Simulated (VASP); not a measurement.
Here is a VASP 6.6.1 calculation.

File INCAR:

```
ALGO = Normal
DIPOL = 0.5 0.5 0.360
EDIFF = 1E-6
ENCUT = 400
GGA = PE
GGA_COMPAT = False
IDIPOL = 3
ISIF = 2
ISMEAR = 0
IVDW = 12
LASPH = True
LCHARG = True
LDIPOL = True
LELF = True
LREAL = False
LVACPOTAV = True
LVHAR = True
LWAVE = False
NBANDS = 18
NELM = 120
NELMDL = -8
PREC = Accurate
SIGMA = 0.04
```

Contents of KPOINTS:

```
k-points
0
Gamma
  12 12 1
```

The input POSCAR:

```
TaS2
1.0
    3.2860284604      0.0000000000      0.0000000000
   -1.6430142302      2.8457841242      0.0000000000
    0.0000000000      0.0000000000     25.9000000000
S Ta
2 1
Direct
    0.6666666667      0.3333333333      0.2995093279
    0.6666666667      0.3333333333      0.4210418154
    0.3333333333      0.6666666667      0.3603789510
```

Potentials or basis: VASP PAW PBE potentials, release 64 (S, Ta_pv).

Launch:

```bash
$ cat potpaw_PBE.64/S/POTCAR potpaw_PBE.64/Ta_pv/POTCAR > POTCAR
$ mpirun -np 1 vasp_std > vasp.out
```

Estimate the dispersion energy per atom.

-0.293 eV.

What does it give for the largest force?

0.072 eV/Å.

Forces on the atoms (eV/Å):
```
S    0.000  0.000 -0.007
S    0.000  0.000  0.072
Ta   0.000  0.000 -0.065
```

The PBE+D3(BJ) single point behind this (3 atoms in its input) took 77 s on one MPI rank of Intel Xeon Platinum 8488C (Sapphire Rapids). The host was shared with other jobs.
